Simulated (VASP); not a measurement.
Here is a VASP 6.6.1 calculation.

The input INCAR:

```
SYSTEM = ZrS
  PREC = Accurate
  ENCUT = 500
  EDIFF = 1E-6
  ISMEAR = 1
  SIGMA = 0.1
  LREAL = .FALSE.
  LASPH = .TRUE.
  NELM = 120
  ALGO = Normal
  ISIF = 2
  LWAVE = .FALSE.
  LCHARG = .FALSE.
  GGA = PE
  NBANDS = 16
  GGA_COMPAT = .FALSE.
```

File KPOINTS:

```
regular mesh
0
G
  8 8 6
  0 0 0
```

The input POSCAR:

```
ZrS
1.0
    3.1096197850      0.0000000000      0.0000000000
    0.0000000000      3.1096197850      0.0000000000
    0.0000000000      0.0000000000      3.0998543271
Zr S
1 1
Direct
    0.0000000000      0.0000000000      0.0000000000
    0.5000000000      0.5000000000      0.5000000000
```

Potentials or basis: VASP PAW PBE potentials, release 64 (Zr_sv, S).

Launch:

```bash
$ cat potpaw_PBE.64/Zr_sv/POTCAR potpaw_PBE.64/S/POTCAR > POTCAR
$ mpirun -np 1 vasp_std > vasp.out
```

Predict the pressure.

20.0 GPa.

Estimate the band gap on the k mesh.

zero (band 9 reaches 16.80 eV, above the bottom of band 10 at 10.20 eV).

Cost: the PBE single point behind this (2 atoms in its input) took 28 s (wall time) on one MPI rank of AMD EPYC 7R43 (Zen 3). The host was shared, so the time is rough.
